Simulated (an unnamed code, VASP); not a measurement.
## Two plane-wave programs on MnAlC4N4

```
CELL_PARAMETERS angstrom
7.19068 0.00000 0.00000
0.00000 7.19068 0.00000
0.00000 0.00000 3.35609
ATOMIC_POSITIONS crystal
Mn 0.50000 0.50000 0.00000
Al 0.00000 0.00000 0.00000
C 0.19697 0.80303 0.00000
C 0.80303 0.19697 0.00000
C 0.19697 0.19697 0.00000
C 0.80303 0.80303 0.00000
N 0.31205 0.68795 0.00000
N 0.68795 0.31205 0.00000
N 0.31205 0.31205 0.00000
N 0.68795 0.68795 0.00000
```

Alike in both runs: functional PBE; k mesh 4 × 4 × 6; occupations gaussian, width 0.1 eV; collinear spin.

The unnamed code relaxed the structure, and its values are those at the end. VASP's run is a single point on that final structure, the one shown.

```csv
,VASP,unnamed code
version,VASP 6.6.1,unnamed code
potentials or method,"VASP PAW PBE potentials, release 64 (Mn_pv, Al, C, N)","scalar-relativistic, plane waves, PAW"
plane-wave cutoff (eV),520,420
valence electrons in the cell,52,54
```

```tsv
	VASP	unnamed code	unnamed code less VASP
gap on the k mesh at the Fermi level (eV)	none	none	-
pressure (GPa)	0.4	0.0	-0.43
rms of the force components (eV/Å)	0.175	0.010	-0.1655
net moment per atom (μB)	0.30	0.30	0.000
size of the moment on the site where the two differ most (μB)	2.72	2.34	-0.381
```

Site moments also hang on the region over which each program counts them. A gap of «none» marks a metal or a gap that the smearing closes. One of these differences is far larger than is usual between the two programs; its cause wasn't traced. The functional is the same, so the differences come from potentials, cutoffs and numerics. VASP's potentials hold 52 valence electrons a cell and the unnamed code's 54, so a difference there can come from the potentials and not from the codes.

Noted on VASP's run: the standard files for N, O and F lose accuracy on very short bonds.

How long it took:

|  | unnamed code | VASP |
| --- | --- | --- |
| wall time | 98 s | not given |
| run on | 1 thread | 2 cores (one MPI rank each) |
| processor | Intel Xeon Platinum 8259CL (Skylake/Cascade Lake) | Intel Xeon Platinum 8488C (Sapphire Rapids) |
| launch command | `dft run input.yaml --threads 1 --pin off --max-ram 2560MiB --backend cpu --events-out ev --progress --plain --runs-dir out` | `mpirun -np 2 vasp_std > vasp.out` |

Each run was timed once on a shared host, so it is rough. The unnamed code's time covers its whole relaxation, of 4 steps. The unnamed code was a development build.
